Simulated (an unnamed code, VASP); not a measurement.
## Two plane-wave programs on Sn5Ge12

The input INCAR:

```
ALGO = Normal
EDIFF = 1E-6
ENCUT = 520
GGA = PE
ISIF = 2
ISMEAR = -1
LASPH = True
LCHARG = False
LREAL = Auto
LWAVE = False
NBANDS = 133
NELM = 100
PREC = Accurate
SIGMA = 0.1861
```

KPOINTS

```
k-points
0
Gamma
  3 3 3
```

File POSCAR:

```
Sn5Ge12
1.0
    7.0815660000     -0.0735080000      0.0306640000
   -0.0735080000      7.7150240000     -0.3469720000
    0.0306640000     -0.3469720000      7.5368430000
Sn Ge
5 12
Direct
    0.3102941574      0.8701029885      0.3608174993
    0.8859889035      0.3496924752      0.1875603201
    0.6461749898      0.6884552304      0.9306984640
    0.3941812733      0.4964493064      0.1960453318
    0.8579932651      0.3231958445      0.6560179385
    0.3828331095      0.1806324137      0.0434197883
    0.3496639447      0.8953322663      0.8607413398
    0.7529511473      0.9619357128      0.6342479508
    0.1177256805      0.1678414526      0.3647574727
    0.7185685860      0.6461664294      0.3389398623
    0.2562023393      0.2705321472      0.6371230088
    0.6137070551      0.0568617927      0.3966088526
    0.0885220375      0.5312374096      0.9131361812
    0.0110414908      0.8395285064      0.0872261571
    0.0592569391      0.7837223583      0.6024101414
    0.7573587822      0.0444199160      0.0657654145
    0.3749282573      0.6063656900      0.6388649216
```

Input for the unnamed code:

```yaml
crystal:
  lattice:
    - [7.081566, -0.073508, 0.030664]
    - [-0.073508, 7.715024, -0.346972]
    - [0.030664, -0.346972, 7.536843]
  atoms:
    - { symbol: Sn, position: [0.3102941574, 0.8701029885, 0.3608174993] }
    - { symbol: Sn, position: [0.8859889035, 0.3496924752, 0.1875603201] }
    - { symbol: Sn, position: [0.6461749898, 0.6884552304, 0.930698464] }
    - { symbol: Sn, position: [0.3941812733, 0.4964493064, 0.1960453318] }
    - { symbol: Sn, position: [0.8579932651, 0.3231958445, 0.6560179385] }
    - { symbol: Ge, position: [0.3828331095, 0.1806324137, 0.0434197883] }
    - { symbol: Ge, position: [0.3496639447, 0.8953322663, 0.8607413398] }
    - { symbol: Ge, position: [0.7529511473, 0.9619357128, 0.6342479508] }
    - { symbol: Ge, position: [0.1177256805, 0.1678414526, 0.3647574727] }
    - { symbol: Ge, position: [0.718568586, 0.6461664294, 0.3389398623] }
    - { symbol: Ge, position: [0.2562023393, 0.2705321472, 0.6371230088] }
    - { symbol: Ge, position: [0.6137070551, 0.0568617927, 0.3966088526] }
    - { symbol: Ge, position: [0.0885220375, 0.5312374096, 0.9131361812] }
    - { symbol: Ge, position: [0.0110414908, 0.8395285064, 0.0872261571] }
    - { symbol: Ge, position: [0.0592569391, 0.7837223583, 0.6024101414] }
    - { symbol: Ge, position: [0.7573587822, 0.044419916, 0.0657654145] }
    - { symbol: Ge, position: [0.3749282573, 0.60636569, 0.6388649216] }
basis:
  ecutwfc: 420
kpoints:
  mp_grid: { grid: [3, 3, 3] }
hamiltonian:
  xc: pbe
scf:
  occupations: { method: fermi_dirac, width: 0.1861 }
output:
  forces: true
  stress: true
  eigenvalues: true
  populations: true
  write_density: true
  write_potential: true
  elf: true
  volumetric_format: npy
```

Alike in both runs: task single point; functional PBE; k mesh 3 × 3 × 3; occupations fermi-dirac, width 0.1861 eV; no spin polarisation.

```csv
,VASP,unnamed code
version,VASP 6.6.1,unnamed code
potentials or method,"VASP PAW PBE potentials, release 64 (Sn_d, Ge_d)","scalar-relativistic, plane waves, PAW"
plane-wave cutoff (eV),520,420
valence electrons in the cell,238,238
```

```csv
,VASP,unnamed code,unnamed code less VASP
gap on the k mesh at the Fermi level (eV),none,none,-
rms of the force components (eV/Å),0.800,0.801,+0.0007
```

Atom by atom the forces differ by 0.004 eV/Å (rms over components). A gap of «none» marks a metal or a gap that the smearing closes.

Run times:

- unnamed code: 79 s of wall time on 2 threads of an Arm Neoverse V2, started by `dft run input.yaml --threads 2 --pin off --max-ram 5120MiB --backend cpu --events-out ev --progress --plain --runs-dir out`.

Each time is that of a single run on a host shared with other jobs, which can slow it. A time includes anything else that the run computed. The unnamed code was a development build. These times show the scale of the cost.
